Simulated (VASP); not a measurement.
Set up this calculation in VASP 6.6.1, as the native input.

```
Task                   : single point
Functional             : PBE
Potentials or basis    : VASP PAW PBE potentials, release 64 (Ir)
Cutoff                 : 520 eV
k mesh                 : 14 × 14 × 14
Occupations            : fermi-dirac, width 0.05 eV
Spin                   : no spin polarisation
Dipole correction      : no
Further INCAR settings : ALGO = Normal; EDIFF = 1e-06; NBANDS = 10
```

The structure of Ir lies in POSCAR:

```
Ir
1.0
    2.5869856375      0.0000000000      0.0000000000
    0.0000000000      2.5869856375      0.0000000000
    0.0000000000      0.0000000000      2.5869856375
Ir
1
Direct
    0.0000000000      0.0000000000      0.0000000000
```

This cell differs from its parent crystal: volume scaled by 1.02.

One way to write it, as run:

INCAR

```
ALGO     = Normal         # electronic algorithm
EDIFF    = 1E-6           # SCF threshold, eV
ENCUT    = 520            # plane-wave cutoff, eV
GGA      = PE             # functional
ISIF     = 2              # what is computed and relaxed
ISMEAR   = -1             # smearing method
LASPH    = T              # aspherical terms in the spheres
LCHARG   = F              # write CHGCAR
LREAL    = F              # projectors in reciprocal space
LWAVE    = F              # write WAVECAR
NBANDS   = 10             # bands
NELM     = 100            # most SCF steps
PREC     = Accurate       # precision mode
SIGMA    = 0.05           # smearing width, eV
```

KPOINTS

```
k-points
0
Gamma
  14 14 14
```

Potentials or basis: VASP PAW PBE potentials, release 64 (Ir).

Launch:

```sh
$ cat potpaw_PBE.64/Ir/POTCAR > POTCAR
$ mpirun -np 1 vasp_std > vasp.out
```

It gave:

```json
{
 "Pressure": "-4.5 GPa"
}
```

It took 8.3 s on 1 thread of Intel(R) Xeon(R) 6975P-C (Granite Rapids), on a shared host, peak memory 0.14 GiB.
